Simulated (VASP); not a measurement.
Cu:

```xyz
1
Lattice="0.0000 1.8075 1.8075 1.8075 0.0000 1.8075 1.8075 1.8075 0.0000" Properties=species:S:1:pos:R:3 pbc="T T T"
Cu    0.0000    0.0000    0.0000
```

* Program: VASP 6.6.1
* Task: relaxation of cell and atoms
* Functional: LDA
* Potentials or basis: VASP PAW LDA potentials, release 64 (Cu)
* Cutoff: 600 eV
* k mesh: 15 × 15 × 15
* Occupations: fermi-dirac, width 0.1 eV
* Spin: no spin polarisation

At the start: pressure -11.7 GPa; volume 11.81 Å³/atom.

Problem. How do energy, volume and symmetry change on relaxing?

Solution. Over 3 steps the energy falls by 34.8 meV/atom and the volume is 10.94 Å³/atom (-7.4 %); space group Fm-3m (No. 225, to 0.1 Å) before and after.

The path:
```
step  energy change (eV)  largest force (eV/Å)  pressure (GPa)  volume (Å³)
   1              0.0000                0.0000          -11.73        11.81
   2             -0.0178                0.0000           10.55        10.39
   3             -0.0348                0.0000           -0.06        10.94
```

Final structure:
```
CELL_PARAMETERS angstrom
0.00000 1.76174 1.76174
1.76174 0.00000 1.76174
1.76174 1.76174 0.00000
ATOMIC_POSITIONS crystal
Cu 0.00000 0.00000 0.00000
```

The LDA cell relaxation behind this needed 33 s of wall time on one MPI rank of Intel Xeon 8481C. The command was `mpirun -np 1 vasp_std > vasp.out`. The host was shared, so the time is rough.
